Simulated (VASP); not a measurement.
# In2Se3 (P-1) in VASP: a series of runs

The runs below take In2Se3 through single point, with PBEsol.

Program: VASP 6.6.1. These are calculated values, not measurements. Logs are shortened: lines on timing, memory, paths and dates and some standing lists are left out, and cuts for length are marked.

## (1) The cell of the first run

The typed cell holds 5 atoms: a = 3.949 Å, b = 3.949 Å, c = 9.798 Å, α = 89.81°, β = 89.90°, γ = 60.03°.

## (2) Single point, PBEsol (26.47 Å³/atom)

File INCAR:

```
PREC     = Accurate       # precision mode
ENCUT    = 500            # plane-wave cutoff, eV
EDIFF    = 1E-6           # SCF threshold, eV
ISMEAR   = -1             # smearing method
SIGMA    = 0.05           # smearing width, eV
LREAL    = False          # projectors in reciprocal space
LASPH    = True           # aspherical terms in the spheres
NELM     = 120            # most SCF steps
ALGO     = Normal         # electronic algorithm
ISIF     = 2              # what is computed and relaxed
LWAVE    = False          # write WAVECAR
LCHARG   = False          # write CHGCAR
GGA      = PS             # functional
NBANDS   = 30             # bands
GGA_COMPAT= False
```

File KPOINTS:

```
regular mesh
0
Gamma
  8 8 3
```

File POSCAR:

```
In2Se3
1.0
    3.9487273613      0.0000000000      0.0000000000
    1.9727688107      3.4209162668      0.0000000000
    0.0163296960      0.0281436028      9.7978745010
In Se
2 3
Direct
    0.6668480600      0.6658312300      0.1896293000
    0.3331519400      0.3341687700      0.8103707000
    0.6665612000      0.6688156900      0.6763452800
    0.3334388000      0.3311843100      0.3236547200
    0.0000000000      0.0000000000      0.0000000000
```

Potentials or basis: VASP PAW PBE potentials, release 64 (In_d, Se).

Launch:

```sh
cat potpaw_PBE.64/In_d/POTCAR potpaw_PBE.64/Se/POTCAR > POTCAR
mpirun -np 1 vasp_std > vasp.out
```

OUTCAR:

```text
PREC = Accurate
   ENCUT = 500
   EDIFF = 1E-6
   ISMEAR = -1
   LREAL = False
   LASPH = True
   NELM = 120
   ISIF = 2
   GGA = PS

 ion  position               nearest neighbor table
   1  0.667  0.666  0.190-   4 2.63   4 2.63   4 2.63   5 2.94   5 2.94   5 2.94
   2  0.333  0.334  0.810-   3 2.63   3 2.63   3 2.63   5 2.94   5 2.94   5 2.94
   3  0.667  0.669  0.676-   2 2.63   2 2.63   2 2.63
   4  0.333  0.331  0.324-   1 2.63   1 2.63   1 2.63
   5  0.000  0.000  0.000-   1 2.94   2 2.94   1 2.94   2 2.94   2 2.94   1 2.94

  LATTYP: Found a triclinic cell.
 ALAT       =     6.8386244976
 B/A-ratio  =     0.5774154382
 C/A-ratio  =     1.7498277715
 COS(alpha) =     0.0010980696
 COS(beta)  =     0.2881378572
 COS(gamma) =     0.8658899424

  Lattice vectors:

 A1 = (  -5.9214961720,  -3.4209162668,   0.0000000000)
 A2 = (  -3.9487273613,   0.0000000000,   0.0000000000)
 A3 = (  -0.0131399561,  -6.8699761364,  -9.7978745010)

Analysis of symmetry for initial positions (statically):
=====================================================================
 Subroutine PRICEL returns:
 Original cell was already a primitive cell.

 Routine SETGRP: Setting up the symmetry group for a
 triclinic supercell.

 Subroutine GETGRP returns: Found  2 space group operations
 (whereof  2 operations were pure point group operations)
 out of a pool of  2 trial point group operations.

The static configuration has the point symmetry S_2 .

Analysis of symmetry for dynamics (positions and initial velocities):
=====================================================================
 Subroutine PRICEL returns:
 Original cell was already a primitive cell.

 Routine SETGRP: Setting up the symmetry group for a
 triclinic supercell.

 Subroutine GETGRP returns: Found  2 space group operations
 (whereof  2 operations were pure point group operations)
 out of a pool of  2 trial point group operations.

The dynamic configuration has the point symmetry S_2 .

 Subroutine INISYM returns: Found  2 space group operations
 (whereof  2 operations are pure point group operations),
 and found     1 'primitive' translations

----------------------------------------------------------------------------------------

                                     Primitive cell

  volume of cell :     132.3523

  direct lattice vectors                    reciprocal lattice vectors
     3.948727361  0.000000000  0.000000000     0.253246150 -0.146041606 -0.000002582
     1.972768811  3.420916267  0.000000000     0.000000000  0.292319344 -0.000839664
     0.016329696  0.028143603  9.797874501     0.000000000  0.000000000  0.102062953

  length of vectors
     3.948727361  3.948985298  9.797928529     0.292338439  0.292320550  0.102062953

  position of ions in fractional coordinates (direct lattice)
     0.666848060  0.665831230  0.189629300
     0.333151940  0.334168770  0.810370700
     0.666561200  0.668815690  0.676345280
     0.333438800  0.331184310  0.323654720
     0.000000000  0.000000000  0.000000000

  ion indices of the primitive-cell ions
   primitive index   ion index
                 1           1
                 2           2
                 3           3
                 4           4
                 5           5

----------------------------------------------------------------------------------------

 KPOINTS: regular mesh

Automatic generation of k-mesh.
 Grid dimensions read from file:
 generate k-points for:    8    8    3

 Generating k-lattice:

  Cartesian coordinates                     Fractional coordinates (reciprocal lattice)
     0.031655769 -0.018255201 -0.000000323     0.125000000  0.000000000  0.000000000
     0.000000000  0.036539918 -0.000104958     0.000000000  0.125000000  0.000000000
     0.000000000  0.000000000  0.034020984     0.000000000  0.000000000  0.333333333

  Length of vectors
     0.036542305  0.036540069  0.034020984

  Shift w.r.t. Gamma in fractional coordinates (k-lattice)
     0.000000000  0.000000000  0.000000000

 Subroutine IBZKPT returns following result:
 ===========================================

 Found     98 irreducible k-points:

 Following reciprocal coordinates:
            Coordinates               Weight
  0.000000  0.000000  0.000000      1.000000
  0.125000  0.000000  0.000000      2.000000
  0.250000  0.000000  0.000000      2.000000
  0.375000  0.000000 -0.000000      2.000000
  0.500000  0.000000  0.000000      1.000000
  0.000000  0.125000  0.000000      2.000000
[... 16 lines left out ...]
  0.125000  0.375000  0.000000      2.000000
  0.250000  0.375000  0.000000      2.000000
 [... further k-points ...]
   k-points           NKPTS =     98   k-points in BZ     NKDIM =     98   number of bands    NBANDS=     30
   number of dos      NEDOS =    301   number of ions     NIONS =      5
   total plane-waves  NPLWV =  64800
   dimension x,y,z NGX =    30 NGY =   30 NGZ =   72
   dimension x,y,z NGXF=    60 NGYF=   60 NGZF=  144
   ions per type =               2   3
   NGX,Y,Z   is equivalent  to a cutoff of  12.63, 12.63, 12.22 a.u.
   NGXF,Y,Z  is equivalent  to a cutoff of  25.26, 25.26, 24.43 a.u.
 SYSTEM =  unknown system
   PREC   = accura    normal or accurate (medium, high low for compatibility)
   ISTART =      0    job   : 0-new  1-cont  2-samecut
   ICHARG =      2    charge: 1-file 2-atom 10-const
   ISPIN  =      1    spin polarized calculation?
   LNONCOLLINEAR =      F non collinear calculations
   LSORBIT =      F    spin-orbit coupling
   LASPH  =      T    aspherical Exc in radial PAW
   ENCUT  =  500.0 eV  36.75 Ry    6.06 a.u.   7.20  7.20 17.86*2*pi/ulx,y,z
   NELM   =    120;   NELMIN=  2; NELMDL= -5     # of ELM steps
   EDIFF  = 0.1E-05   stopping-criterion for ELM
   LREAL  =      F    real-space projection
   EDIFFG = 0.1E-04   stopping-criterion for IOM
   NSW    =      0    number of steps for IOM
   IBRION =     -1    ionic relax: 0-MD 1-quasi-New 2-CG
   NFREE  =      0    steps in history (QN), initial steepest desc. (CG)
   ISIF   =      2    stress and relaxation
   ISYM   =      2    0-nonsym 1-usesym 2-fastsym
   POTIM  = 0.5000    time-step for ionic-motion
   TEBEG  =    0.0;   TEEND  =   0.0 temperature during run
   PSTRESS=    0.0 pullay stress
   NELECT =      44.0000    total number of electrons
   NUPDOWN=      -1.0000    fix difference up-down
   EMIN   =  10.00;   EMAX   =-10.00  energy-range for DOS
   EFERMI =   0.00;   METHOD = LEGACY
   ISMEAR =    -1;   SIGMA  =   0.05  broadening in eV -4-tet -1-fermi 0-gaus
   EFERMI_NEDOS =   21; number of points for ismear=-14 and -15
   IALGO  =     38    algorithm
   IMIX   =      4    mixing-type and parameters
     AMIX     =   0.40;   BMIX     =  1.00
     AMIX_MAG =   1.60;   BMIX_MAG =  1.00
  volume/ion in A,a.u.               =      26.47       178.63
  Fermi-wavevector in a.u.,A,eV,Ry     =   1.134093  2.143125 17.499355  1.286166
  Thomas-Fermi vector in A             =   2.270796
   LORBIT       =      0    0 simple, 1 ext, 2 COOP (PROOUT), +10 PAW based schemes
   GGA     = PS    functional components
   LHFCALC =     F    Hartree Fock is set to
   AEXX    =    0.0000 exact exchange contribution
   IVDW    =     0    specifies the selected vdW correction
   LEPSILON=     F    determine dielectric tensor
   LRPA    =     F    only Hartree local field effects (RPA)
 non-spin polarized calculation
  energy-cutoff  :      500.00
  volume of cell :      132.35
 maximum number of plane-waves:      3376
 NGX is ok and might be reduce to    30
   NGX = 15   NGY = 15   NGZ = 35

 number of electron      43.9999998 magnetization

 Free energy of the ion-electron system (eV)
  ---------------------------------------------------
  ext. energy  EPLUGINS =         0.00000000
  ---------------------------------------------------
  free energy    TOTEN  =       -19.87809401 eV

  energy without entropy =      -19.87415942  energy(sigma->0) =      -19.87612672

 E-fermi :   3.7069     XC(G=0):  -9.4579

 val. band max:        3.5795814893   @ k =   0.2500   0.1250   0.0000
 cond. band min:       3.7324572907   @ k =   0.0000   0.5000   0.0000
 fundamental gap:      0.1528758013
 Fermi energy:         3.7068821868

 k-point     1 :       0.0000    0.0000    0.0000
  band No.  band energies     occupation
      1     -10.3439      2.00000
      2     -10.3438      2.00000
      3     -10.3308      2.00000
      4     -10.3306      2.00000
      5     -10.3278      2.00000
      6     -10.3265      2.00000
[... 22 lines left out ...]
     29       9.8190      0.00000
     30       9.8268      0.00000

 k-point     2 :       0.1250    0.0000    0.0000
  band No.  band energies     occupation
      1     -10.4388      2.00000
      2     -10.4145      2.00000
      3     -10.3361      2.00000
      4     -10.3236      2.00000
      5     -10.2917      2.00000
      6     -10.2894      2.00000
[... 22 lines left out ...]
     29      10.1473      0.00000
     30      10.3382      0.00000

 k-point     3 :       0.2500    0.0000    0.0000
  band No.  band energies     occupation
      1     -10.5956      2.00000
      2     -10.5338      2.00000
      3     -10.3249      2.00000
      4     -10.3106      2.00000
      5     -10.2771      2.00000
      6     -10.2628      2.00000
[... 22 lines left out ...]
     29      10.0764      0.00000
     30      10.7177      0.00000

 k-point     4 :       0.3750    0.0000   -0.0000
  band No.  band energies     occupation
      1     -10.7226      2.00000
      2     -10.6285      2.00000
      3     -10.3230      2.00000
      4     -10.3026      2.00000
      5     -10.2856      2.00000
      6     -10.2623      2.00000
[... 22 lines left out ...]
     29       9.6247      0.00000
     30      11.2730      0.00000

 k-point     5 :       0.5000    0.0000    0.0000
  band No.  band energies     occupation
      1     -10.7694      2.00000
      2     -10.6635      2.00000
      3     -10.3239      2.00000
      4     -10.3007      2.00000
      5     -10.2906      2.00000
      6     -10.2662      2.00000
[... 22 lines left out ...]
     29       9.6080      0.00000
     30      11.2409      0.00000
[... 526 lines left out ...]
     29      10.3236      0.00000
     30      10.6792      0.00000

 k-point    22 :       0.0000    0.3750    0.0000
  band No.  band energies     occupation
      1     -10.7226      2.00000
      2     -10.6285      2.00000
      3     -10.3230      2.00000
      4     -10.3026      2.00000
      5     -10.2856      2.00000
      6     -10.2623      2.00000
[... 22 lines left out ...]
     29       9.6226      0.00000
     30      11.1750      0.00000

 k-point    23 :       0.1250    0.3750    0.0000
  band No.  band energies     occupation
      1     -10.6583      2.00000
      2     -10.5953      2.00000
      3     -10.3652      2.00000
      4     -10.3163      2.00000
      5     -10.2675      2.00000
      6     -10.2483      2.00000
[... 22 lines left out ...]
     29      10.3211      0.00000
     30      10.6818      0.00000

 k-point    24 :       0.2500    0.3750    0.0000
  band No.  band energies     occupation
      1     -10.6582      2.00000
      2     -10.5954      2.00000
      3     -10.3652      2.00000
      4     -10.3164      2.00000
      5     -10.2674      2.00000
      6     -10.2484      2.00000
[... 22 lines left out ...]
     29      10.3123      0.00000
     30      10.6783      0.00000

 [... further k-points ...]
[... 5 lines left out ...]
  --------------------------------------------------------------------------------------
  -------------------------------------------------------------------------------------
  Total        0.2524860      0.2511521      0.2503690      0.0051318     -0.0061550     -0.0043044
  in kB        3.0564433      3.0402969      3.0308168      0.0621225     -0.0745082     -0.0521066
  external PRESSURE =       3.0425190 kB  Pullay stress =       0.0000000 kB

 VOLUME and BASIS-vectors are now :
 -----------------------------------------------------------------------------
  energy-cutoff  :      500.00
  volume of cell :      132.35
      direct lattice vectors                 reciprocal lattice vectors
     3.948727361  0.000000000  0.000000000     0.253246150 -0.146041606 -0.000002582
     1.972768811  3.420916267  0.000000000     0.000000000  0.292319344 -0.000839664
     0.016329696  0.028143603  9.797874501     0.000000000  0.000000000  0.102062953

 POSITION                                       TOTAL-FORCE (eV/Angst)
 -----------------------------------------------------------------------------------
      3.94983      2.28309      1.85796        -0.002974     -0.003811     -0.187774
      1.98800      1.16597      7.93991         0.002974      0.003811      0.187774
      3.96253      2.30700      6.62675        -0.001213     -0.001605     -0.192602
      1.97529      1.14206      3.17113         0.001213      0.001605      0.192602
      0.00000      0.00000      0.00000         0.000000      0.000000      0.000000
 -----------------------------------------------------------------------------------
    total drift:                                0.000000      0.000000      0.000000

  FREE ENERGIE OF THE ION-ELECTRON SYSTEM (eV)
  ---------------------------------------------------
  free  energy   TOTEN  =       -19.8780940110 eV

  energy  without entropy=      -19.8741594207  energy(sigma->0) =      -19.87612672
```

Run time: 10 min. Hardware: 1 thread of Oxide Virtual Turin-like, shared host; peak memory 0.42 GiB.

What came out:

| Item | Value |
| --- | --- |
| Free energy | -19.8781 eV |
| Pressure | 0.3 GPa |
| Largest force | 0.193 eV/Å |
| Band gap on the k mesh | 0.15 eV (least direct gap 0.52 eV) |

Forces in eV/Å, atoms in the order of the input:
```
In  -0.003 -0.004 -0.188
In   0.003  0.004  0.188
Se  -0.001 -0.002 -0.193
Se   0.001  0.002  0.193
Se   0.000  0.000  0.000
```

Levels at points of the mesh, in eV from the valence-band top:
| k point | band 19 | band 20 | band 21 | band 22 | band 23 | band 24 | band 25 | band 26 |
| --- | --- | --- | --- | --- | --- | --- | --- | --- |
| (0.00, 0.00, 0.00) | -0.34 | -0.15 | -0.15 | -0.14 | 1.00 | 2.94 | 3.13 | 5.07 |
| (0.50, 0.00, 0.00) | -1.75 | -1.33 | -0.65 | -0.37 | 0.15 | 2.92 | 3.96 | 5.17 |
| (0.00, 0.50, 0.00) | -1.76 | -1.33 | -0.65 | -0.37 | 0.15 | 2.92 | 3.95 | 5.18 |
| (0.50, 0.50, 0.00) | -1.75 | -1.33 | -0.66 | -0.37 | 0.15 | 2.92 | 3.95 | 5.17 |

Caveat: semilocal functionals underestimate gaps, and a narrow one can read as zero; the PAW data sets were made with another functional, which shifts forces and pressure a little; spin-orbit coupling is left out, which moves the levels of the heavy elements.

## (3) Single point, PBEsol (27.55 Å³/atom)

This run uses another cell than the first one, of 27.55 Å³/atom.

File INCAR:

```
SYSTEM = In2Se3
ALGO = Normal
EDIFF = 1E-6
ENCUT = 500
GGA = PS
GGA_COMPAT = .FALSE.
ISIF = 2
ISMEAR = -1
LASPH = .TRUE.
LCHARG = .FALSE.
LREAL = .FALSE.
LWAVE = .FALSE.
NBANDS = 30
NELM = 120
PREC = Accurate
SIGMA = 0.05
```

File KPOINTS:

```
k-points
0
G
  8 8 3
  0 0 0
```

Edit POSCAR of step 2 so:

```diff
@@ -2,5 +2,5 @@
 1.0
-    3.9487273613      0.0000000000      0.0000000000
-    1.9727688107      3.4209162668      0.0000000000
-    0.0163296960      0.0281436028      9.7978745010
+    4.0017367385      0.0000000000      0.0000000000
+    1.9992520891      3.4668400859      0.0000000000
+    0.0165489127      0.0285214143      9.9294052901
 In Se
```

Potentials or basis: VASP PAW PBE potentials, release 64 (In_d, Se).

Launch:

```sh
cat potpaw_PBE.64/In_d/POTCAR potpaw_PBE.64/Se/POTCAR > POTCAR
mpirun -np 1 vasp_std > vasp.out
```

Run time: 11 min. Hardware: 1 thread of Oxide Virtual Turin-like, shared host; peak memory 0.42 GiB.

The run converged. Its results:

| Property | Result |
| --- | --- |
| Free energy | -19.8491 eV |
| Pressure | -2.0 GPa |
| Largest force | 0.134 eV/Å |
| Band gap on the k mesh | 0.16 eV (least direct gap 0.50 eV) |

Forces in eV/Å, atoms in the order of the input:
```
In  -0.002 -0.003 -0.069
In   0.002  0.003  0.069
Se  -0.001 -0.001  0.134
Se   0.001  0.001 -0.134
Se   0.000  0.000  0.000
```

Stress tensor (GPa, compression positive):
```
-2.13  0.01  0.00
 0.01 -2.13  0.00
 0.00  0.00 -1.72
```

Levels at points of the mesh, in eV from the valence-band top:
```
           k point  band 20  band 21  band 22  band 23  band 24  band 25
(0.00, 0.00, 0.00)    -0.16    -0.15    -0.15     0.87     2.77     3.10
(0.50, 0.00, 0.00)    -1.26    -0.61    -0.35     0.16     2.78     3.91
(0.00, 0.50, 0.00)    -1.26    -0.60    -0.35     0.16     2.78     3.91
(0.50, 0.50, 0.00)    -1.27    -0.61    -0.35     0.16     2.78     3.91
```

Caveat: semilocal functionals underestimate gaps, and a narrow one can read as zero; the PAW data sets were made with another functional, which shifts forces and pressure a little; spin-orbit coupling is left out, which moves the levels of the heavy elements.
